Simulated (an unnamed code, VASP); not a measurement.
## Two plane-wave programs on MgO

The input INCAR:

```
  PREC = Accurate
  ENCUT = 840
  EDIFF = 1E-6
  ISMEAR = 0
  SIGMA = 0.05
  LREAL = F
  LASPH = T
  NELM = 120
  ALGO = Normal
  ISIF = 2
  LWAVE = F
  LCHARG = F
  GGA = CA
  NBANDS = 15
  GGA_COMPAT = F
```

File KPOINTS:

```
Automatic mesh
0
Gamma
  4 4 4
```

File POSCAR:

```
MgO
1.0
    0.0000000000      2.1241500000      2.1241500000
    2.1241500000      0.0000000000      2.1241500000
    2.1241500000      2.1241500000      0.0000000000
Mg O
1 1
Direct
    0.0000000000      0.0000000000      0.0000000000
    0.5000000000      0.5000000000      0.5000000000
```

Input for the unnamed code:

```yaml
crystal:
  lattice:
    - [0.0, 2.12415, 2.12415]
    - [2.12415, 0.0, 2.12415]
    - [2.12415, 2.12415, 0.0]
  atoms:
    - { symbol: Mg, position: [0.0, 0.0, 0.0] }
    - { symbol: O, position: [0.5, 0.5, 0.5] }
hamiltonian:
  xc: lda
  pseudopotentials: { kind: paw }
basis:
  ecutwfc: 420
kpoints:
  mp_grid: { grid: [4, 4, 4] }
scf:
  occupations: { method: gaussian, width: 0.05 }
  lower_state_search: "off"
  max_iter: 100
output:
  forces: true
  stress: true
```

Alike in both runs: task single point; functional LDA; k mesh 4 × 4 × 4; occupations gaussian, width 0.05 eV; no spin polarisation.

|  | VASP | unnamed code |
| --- | --- | --- |
| version | VASP 6.6.1 | unnamed code |
| potentials or method | VASP PAW LDA potentials, release 64 (Mg_sv, O) | PAW, plane waves, scalar-relativistic |
| plane-wave cutoff (eV) | 840 | 420 |
| valence electrons in the cell | 16 | 16 |

```csv
,VASP,unnamed code,unnamed code less VASP
pressure (GPa),-9.2,-9.6,-0.40
```

LDA's correlation is that of Perdew and Zunger in VASP and of Perdew and Wang (1992) in the unnamed code.

The k mesh is coarse, so the values compare programs but aren't converged.

Time and hardware:

|  | unnamed code | VASP |
| --- | --- | --- |
| wall time | 0.26 s | not given |
| run on | 2 threads | 1 core |
| processor | Arm Neoverse V2 | AMD EPYC 7R13 (Zen 3) |
| launch command | `dft run input.yaml --threads 2 --pin off --max-ram 5120MiB --backend cpu --events-out ev --progress --plain --runs-dir out` | `mpirun -np 1 vasp_std > vasp.out` |

Each time is that of a single run on a host shared with other jobs, which can slow it. A run may also have computed things that aren't shown. The unnamed code was a development build.
